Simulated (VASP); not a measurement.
# ZrO2 (Fm-3m) in VASP: further runs

ZrO2 is run at these levels: r2SCAN; tasks: relaxation of cell and atoms.

Program: VASP 6.6.1. These are calculated values, not measurements. Logs are shortened: lines on timing, memory, paths and dates and some standing lists are left out, and cuts for length are marked.

**1. The cell of the first run**

Symmetry: Fm-3m, No. 225, cubic system. The conventional cell has a = 5.089 Å, b = 5.089 Å, c = 5.089 Å, α = 90.00°, β = 90.00°, γ = 90.00°. Within 2.9 Å of Zr (site symmetry m-3m) lie 8 O at 2.20 Å. Within 2.9 Å of O (site symmetry -43m) lie 4 Zr at 2.20 Å and 6 O at 2.54 Å.

**2. Relaxation of cell and atoms, r2SCAN, target pressure 15 GPa, at which the enthalpy is minimised**

Input file POSCAR:

```
ZrO2
1.0
    0.0000000000      2.5447183849      2.5447183849
    2.5447183849      0.0000000000      2.5447183849
    2.5447183849      2.5447183849      0.0000000000
Zr O
1 2
Direct
    0.0000000000      0.0000000000      0.0000000000
    0.2500000000      0.2500000000      0.2500000000
    0.7500000000      0.7500000000      0.7500000000
```

Input file INCAR.step1:

```
SYSTEM = ZrO2
PREC = Accurate ; ENCUT = 660
ISMEAR = 0 ; SIGMA = 0.01
LREAL = .FALSE. ; LASPH = .TRUE.
NELM = 120 ; GGA = PE
ALGO = Normal ; EDIFF = 1E-5
LWAVE = .TRUE. ; LCHARG = .FALSE.
GGA_COMPAT = .FALSE. ; IBRION = 2
ISIF = 3 ; EDIFFG = -0.005
NELMIN = 4 ; NSW = 100
```

Input file INCAR.step2:

```
SYSTEM = ZrO2
PREC = Accurate ; ENCUT = 660
EDIFF = 1E-7 ; ISMEAR = 0
SIGMA = 0.01 ; LREAL = .FALSE.
LASPH = .TRUE. ; NELM = 120
ALGO = Normal ; ISIF = 3
LWAVE = .FALSE. ; LCHARG = .FALSE.
METAGGA = R2SCAN ; LMIXTAU = .TRUE.
IBRION = 2 ; NSW = 100
EDIFFG = -0.002 ; PSTRESS = 150.0
ISTART = 1 ; GGA_COMPAT = .FALSE.
NELMIN = 4
```

Input file KPOINTS:

```
regular mesh
0
G
  8 8 8
  0 0 0
```

Potentials or basis: VASP PAW PBE potentials, release 64 (Zr_sv, O).

On the command line:

```bash
$ cat potpaw_PBE.64/Zr_sv/POTCAR potpaw_PBE.64/O/POTCAR > POTCAR
$ cp INCAR.step1 INCAR
$ mpirun -np 1 vasp_std > vasp.out
$ cp INCAR.step2 INCAR
$ mpirun -np 1 vasp_std > vasp.out
```

OUTCAR:

```text
SYSTEM = ZrO2
   PREC = Accurate
   ENCUT = 660
   EDIFF = 1E-7
   ISMEAR = 0
   LREAL = .FALSE.
   LASPH = .TRUE.
   NELM = 120
   ISIF = 3
   METAGGA = R2SCAN
   IBRION = 2
   NSW = 100
   EDIFFG = -0.002
   PSTRESS = 150.0
   ISTART = 1
   NELMIN = 4

 ion  position               nearest neighbor table
   1  0.000  0.000  0.000-   3 2.20   2 2.20   3 2.20   2 2.20   3 2.20   3 2.20   2 2.20   2 2.20

   2  0.250  0.250  0.250-   1 2.20   1 2.20   1 2.20   1 2.20
   3  0.750  0.750  0.750-   1 2.20   1 2.20   1 2.20   1 2.20

  LATTYP: Found a face centered cubic cell.
 ALAT       =     5.0894367698

  Lattice vectors:

 A1 = (   0.0000000000,   2.5447183849,   2.5447183849)
 A2 = (   2.5447183849,   0.0000000000,   2.5447183849)
 A3 = (   2.5447183849,   2.5447183849,   0.0000000000)

Analysis of symmetry for initial positions (statically):
=====================================================================
 Subroutine PRICEL returns:
 Original cell was already a primitive cell.

 Routine SETGRP: Setting up the symmetry group for a
 face centered cubic supercell.

 Subroutine GETGRP returns: Found 48 space group operations
 (whereof 48 operations were pure point group operations)
 out of a pool of 48 trial point group operations.

The static configuration has the point symmetry O_h .

Analysis of symmetry for dynamics (positions and initial velocities):
=====================================================================
 Subroutine PRICEL returns:
 Original cell was already a primitive cell.

 Routine SETGRP: Setting up the symmetry group for a
 face centered cubic supercell.

 Subroutine GETGRP returns: Found 48 space group operations
 (whereof 48 operations were pure point group operations)
 out of a pool of 48 trial point group operations.

The dynamic configuration has the point symmetry O_h .

 Subroutine INISYM returns: Found 48 space group operations
 (whereof 48 operations are pure point group operations),
 and found     1 'primitive' translations

----------------------------------------------------------------------------------------

                                     Primitive cell

  volume of cell :      32.9571

  direct lattice vectors                    reciprocal lattice vectors
     0.000000000  2.544718385  2.544718385    -0.196485396  0.196485396  0.196485396
[... 89 lines left out ...]
   LREAL  =      F    real-space projection
   EDIFFG = -.2E-02   stopping-criterion for IOM
   NSW    =    100    number of steps for IOM
   IBRION =      2    ionic relax: 0-MD 1-quasi-New 2-CG
   NFREE  =      1    steps in history (QN), initial steepest desc. (CG)
   ISIF   =      3    stress and relaxation
   ISYM   =      2    0-nonsym 1-usesym 2-fastsym
   POTIM  = 0.5000    time-step for ionic-motion
   TEBEG  =    0.0;   TEEND  =   0.0 temperature during run
   PSTRESS=  150.0 pullay stress
   NELECT =      24.0000    total number of electrons
   NUPDOWN=      -1.0000    fix difference up-down
   EMIN   =  10.00;   EMAX   =-10.00  energy-range for DOS
   EFERMI =   0.00;   METHOD = LEGACY
   ISMEAR =     0;   SIGMA  =   0.01  broadening in eV -4-tet -1-fermi 0-gaus
   EFERMI_NEDOS =   21; number of points for ismear=-14 and -15
   IALGO  =     38    algorithm
   IMIX   =      4    mixing-type and parameters
     AMIX     =   0.40;   BMIX     =  1.00
     AMIX_MAG =   1.60;   BMIX_MAG =  1.00
  volume/ion in A,a.u.               =      10.99        74.14
  Fermi-wavevector in a.u.,A,eV,Ry     =   1.472862  2.783306 29.515441  2.169324
  Thomas-Fermi vector in A             =   2.587825
   LORBIT       =      0    0 simple, 1 ext, 2 COOP (PROOUT), +10 PAW based schemes
   METAGGA = R2SCAN    functional components
   LHFCALC =     F    Hartree Fock is set to
   AEXX    =    0.0000 exact exchange contribution
   IVDW    =     0    specifies the selected vdW correction
   LEPSILON=     F    determine dielectric tensor
   LRPA    =     F    only Hartree local field effects (RPA)
 conjugate gradient relaxation of ions
 non-spin polarized calculation
 Gauss-broadening in eV      SIGMA  =   0.01
  energy-cutoff  :      660.00
  volume of cell :       32.96
 maximum number of plane-waves:      1287
   NGX = 15   NGY = 15   NGZ = 15

--------------------------------------- Ionic step        1  -------------------------------------------

 number of electron      23.9999995 magnetization

 Free energy of the ion-electron system (eV)
  ---------------------------------------------------
  ext. energy  EPLUGINS =         0.00000000
  ---------------------------------------------------
  free energy    TOTEN  =       -45.86600733 eV

  energy without entropy =      -45.86600733  energy(sigma->0) =      -45.86600733

------------------------ aborting loop because EDIFF is reached ----------------------------------------

  FORCE on cell =-STRESS in cart. coord.  units (eV):
  Direction    XX          YY          ZZ          XY          YZ          ZX
  --------------------------------------------------------------------------------------
  -------------------------------------------------------------------------------------
  Total        0.0091727      0.0091727      0.0091727      0.0000000      0.0000000      0.0000000
  in kB        0.4459228      0.4459228      0.4459228      0.0000000      0.0000000      0.0000000
  external PRESSURE =    -149.5540772 kB  Pullay stress =     150.0000000 kB
[... 221 lines left out ...]
--------------------------------------- Ionic step        7  -------------------------------------------

 number of electron      24.0000001 magnetization

 Free energy of the ion-electron system (eV)
  ---------------------------------------------------
  ext. energy  EPLUGINS =         0.00000000
  ---------------------------------------------------
  free energy    TOTEN  =       -45.79123537 eV

  energy without entropy =      -45.79123537  energy(sigma->0) =      -45.79123537

 E-fermi :   7.5766     XC(G=0): -12.8384

 val. band max:        7.5097005885   @ k =   0.5000   0.5000   0.0000
 cond. band min:      11.5410019538   @ k =   0.0000   0.0000   0.0000
 fundamental gap:      4.0313013653
 Fermi energy:         7.5766012440

 k-point     1 :       0.0000    0.0000    0.0000
  band No.  band energies     occupation
      1     -41.8165      2.00000
      2     -18.9152      2.00000
      3     -18.9152      2.00000
      4     -18.9152      2.00000
      5     -11.9344      2.00000
      6      -9.2149      2.00000
[... 433 lines left out ...]
      3     -19.2889      2.00000
      4     -19.0540      2.00000
      5     -10.4578      2.00000
      6      -9.6957      2.00000
[... 8 lines left out ...]
     15      14.6877      0.00000
     16      15.9035      0.00000

 [... further k-points ...]
[... 5 lines left out ...]
  --------------------------------------------------------------------------------------
  -------------------------------------------------------------------------------------
  Total        2.9299265      2.9299265      2.9299265      0.0000000      0.0000000     -0.0000000
  in kB      150.0156872    150.0156872    150.0156872      0.0000000      0.0000000     -0.0000000
  external PRESSURE =       0.0156872 kB  Pullay stress =     150.0000000 kB
[... 22 lines left out ...]
  energy  without entropy=      -45.7912353725  energy(sigma->0) =      -45.79123537

  enthalpy is  TOTEN    =       -42.8616152192 eV   P V=        2.9296201533

 reached required accuracy - stopping structural energy minimisation
```

It took 10 min on 1 thread of Oxide Virtual Turin-like, shared host; peak memory 0.17 GiB.

What came out:

```
Free energy                                                : -45.7912 eV
Relaxed volume                                             : 10.43 Å³/atom
Relaxed cell                                               : a = 3.537 Å, b = 3.537 Å, c = 3.537 Å, α = 60.00°, β = 60.00°, γ = 60.00°
Space group after relaxing (to 0.1 Å)                      : Fm-3m (No. 225)
Energy change on relaxing (the run minimises the enthalpy) : +24.9 meV/atom
Ionic steps                                                : 7
Pressure after relaxing                                    : 15.0 GPa
Band gap on the k mesh                                     : 4.03 eV (least direct gap 4.48 eV)
```

Step by step:
```
step  energy change (eV)  largest force (eV/Å)  pressure (GPa)  volume (Å³)
   1              0.0000                0.0000            0.04        32.96
   2              0.6902                0.0000           54.12        28.30
   3              0.0699                0.0000           14.46        31.35
   4              0.0742                0.0000           14.94        31.30
   5              0.0773                0.0000           15.27        31.27
   6              0.0708                0.0000           14.56        31.34
   7              0.0748                0.0000           15.00        31.29
```

Final structure:
```yaml
crystal:
  lattice:
    - [0.00000, 2.50111, 2.50111]
    - [2.50111, 0.00000, 2.50111]
    - [2.50111, 2.50111, 0.00000]
  atoms:
    - { symbol: Zr, position: [0.00000, 0.00000, 0.00000] }
    - { symbol: O, position: [0.25000, 0.25000, 0.25000] }
    - { symbol: O, position: [0.75000, 0.75000, 0.75000] }
```

Caveat: the cell is relaxed towards a set pressure, so the run minimises the enthalpy, not the energy; the PAW data sets were made with another functional, which shifts forces and pressure a little. A k mesh can miss the band edges.

**3. Relaxation of cell and atoms, r2SCAN**

This run uses another cell than the first one, of 10.86 Å³/atom.

Input file POSCAR:

```
ZrO2
1.0
    0.0000000000      2.5350000000      2.5350000000
    2.5350000000      0.0000000000      2.5350000000
    2.5350000000      2.5350000000      0.0000000000
Zr O
1 2
Direct
    0.0000000000      0.0000000000      0.0000000000
    0.2500000000      0.2500000000      0.2500000000
    0.7500000000      0.7500000000      0.7500000000
```

Input file INCAR.step1:

```
SYSTEM = ZrO2
ALGO     = Normal         ! electronic algorithm
EDIFF    = 1E-5           ! SCF threshold, eV
EDIFFG   = -0.005         ! ionic threshold
ENCUT    = 660            ! plane-wave cutoff, eV
GGA      = PE             ! functional
GGA_COMPAT= .False.      
IBRION   = 2              ! ionic algorithm
ISIF     = 3              ! what is computed and relaxed
ISMEAR   = -1             ! smearing method
LASPH    = .True.         ! aspherical terms in the spheres
LCHARG   = .False.        ! write CHGCAR
LREAL    = .False.        ! projectors in reciprocal space
LWAVE    = .True.         ! write WAVECAR
NELM     = 120            ! most SCF steps
NELMIN   = 4            
NSW      = 100            ! ionic steps
PREC     = Accurate       ! precision mode
SIGMA    = 0.1            ! smearing width, eV
```

Input file INCAR.step2:

```
SYSTEM = ZrO2
ALGO     = Normal         ! electronic algorithm
EDIFF    = 1E-7           ! SCF threshold, eV
EDIFFG   = -0.002         ! ionic threshold
ENCUT    = 660            ! plane-wave cutoff, eV
GGA_COMPAT= .False.      
IBRION   = 2              ! ionic algorithm
ISIF     = 3              ! what is computed and relaxed
ISMEAR   = -1             ! smearing method
ISTART   = 1            
LASPH    = .True.         ! aspherical terms in the spheres
LCHARG   = .False.        ! write CHGCAR
LMIXTAU  = .True.       
LREAL    = .False.        ! projectors in reciprocal space
LWAVE    = .False.        ! write WAVECAR
METAGGA  = R2SCAN         ! meta-GGA
NELM     = 120            ! most SCF steps
NELMIN   = 4            
NSW      = 100            ! ionic steps
PREC     = Accurate       ! precision mode
SIGMA    = 0.1            ! smearing width, eV
```

Input file KPOINTS:

```
k-points
0
Gamma
  14 14 14
  0 0 0
```

Potentials or basis: VASP PAW PBE potentials, release 64 (Zr_sv, O).

On the command line:

```bash
$ cat potpaw_PBE.64/Zr_sv/POTCAR potpaw_PBE.64/O/POTCAR > POTCAR
$ cp INCAR.step1 INCAR
$ mpirun -np 1 vasp_std > vasp.out
$ cp INCAR.step2 INCAR
$ mpirun -np 1 vasp_std > vasp.out
```

Run time: 22 min. Hardware: 1 thread of Oxide Virtual Turin-like, shared host; peak memory 0.21 GiB.

It converged, with:

```
Free energy                           : -45.8648 eV
Relaxed volume                        : 10.99 Å³/atom
Relaxed cell                          : a = 3.599 Å, b = 3.599 Å, c = 3.599 Å, α = 60.00°, β = 60.00°, γ = 60.00°
Space group after relaxing (to 0.1 Å) : Fm-3m (No. 225)
Energy gained by relaxing             : 1.2 meV/atom
Ionic steps                           : 3
Pressure after relaxing               : 0.0 GPa
Band gap on the k mesh                : 3.87 eV (least direct gap 4.28 eV)
```

The path:
```tsv
step	energy change (eV)	largest force (eV/Å)	pressure (GPa)	volume (Å³)
1	0.0000	0.0000	3.11	32.58
2	0.0055	0.0000	-4.64	33.58
3	-0.0036	0.0000	-0.01	32.96
```

Final structure:
```yaml
crystal:
  lattice:
    - [0.00000, 2.54489, 2.54489]
    - [2.54489, 0.00000, 2.54489]
    - [2.54489, 2.54489, 0.00000]
  atoms:
    - { symbol: Zr, position: [0.00000, 0.00000, 0.00000] }
    - { symbol: O, position: [0.25000, 0.25000, 0.25000] }
    - { symbol: O, position: [0.75000, 0.75000, 0.75000] }
```

Levels at points of the mesh, in eV from the valence-band top:
```csv
k point,band 10,band 11,band 12,band 13,band 14,band 15
"(0.00, 0.00, 0.00)",-0.55,-0.55,-0.55,3.87,3.87,7.18
"(0.50, 0.00, 0.00)",-2.50,-1.68,-1.68,4.49,4.49,6.62
"(0.50, 0.50, 0.00)",-1.52,-1.52,0.00,4.28,5.25,6.38
```

Caveat: the PAW data sets were made with another functional, which shifts forces and pressure a little.
